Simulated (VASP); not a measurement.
Here is a VASP 6.6.1 calculation.

INCAR

```
SYSTEM = Ti12H
PREC = Accurate ; ENCUT = 450
EDIFF = 1E-6 ; ISMEAR = 0
SIGMA = 0.1 ; LREAL = .FALSE.
LASPH = .TRUE. ; NELM = 300
ALGO = Normal ; ISIF = 2
LWAVE = .FALSE. ; LCHARG = .FALSE.
LDIPOL = .TRUE. ; IDIPOL = 3
DIPOL = 0.5 0.5 0.339 ; GGA = PE
NBANDS = 84 ; GGA_COMPAT = .FALSE.
NELMDL = -8 ; AMIX = 0.1
BMIX = 1E-4 ; AMIX_MAG = 0.4
BMIX_MAG = 1E-4 ; KPAR = 4
```

KPOINTS

```
regular mesh
0
G
  5 6 1
  0 0 0
```

Contents of POSCAR:

```
Ti12H
1.0
    5.8763264169      0.0000000000      0.0000000000
    0.0000000000      4.6504654180      0.0000000000
    0.0000000000      0.0000000000     21.2842241737
Ti H
12 1
Direct
    0.0000000000      0.7500000000      0.1879326194
    0.5000000000      0.7500000000      0.1879326194
    0.2500000000      0.2500000000      0.2277825407
    0.7500000000      0.2500000000      0.2277825407
    0.2500000000      0.7500000000      0.3074823835
    0.7500000000      0.7500000000      0.3074823835
    0.0000000000      0.2500000000      0.3461291986
    0.5000000000      0.2500000000      0.3461291986
    0.0000000000      0.7500000000      0.4220680061
    0.5000000000      0.7500000000      0.4220680061
    0.2500000000      0.2500000000      0.4596937193
    0.7500000000      0.2500000000      0.4596937193
    0.5000000000      0.4166666667      0.5038972006
```

Potentials or basis: VASP PAW PBE potentials, release 64 (Ti_sv, H).

Launch:

```sh
$ cat potpaw_PBE.64/Ti_sv/POTCAR potpaw_PBE.64/H/POTCAR > POTCAR
$ mpirun -np 4 vasp_std > vasp.out
```

(1) Estimate the band gap on the k mesh.

(2) Predict the largest force.

## Answers

(1) zero (an odd number of electrons rules out a gap without spin polarisation).

(2) 0.603 eV/Å.

The PBE single point behind this (13 atoms in its input) took 14 min of wall time on 4 MPI ranks of AMD EPYC 7R43 (Zen 3). The host was shared with other jobs.
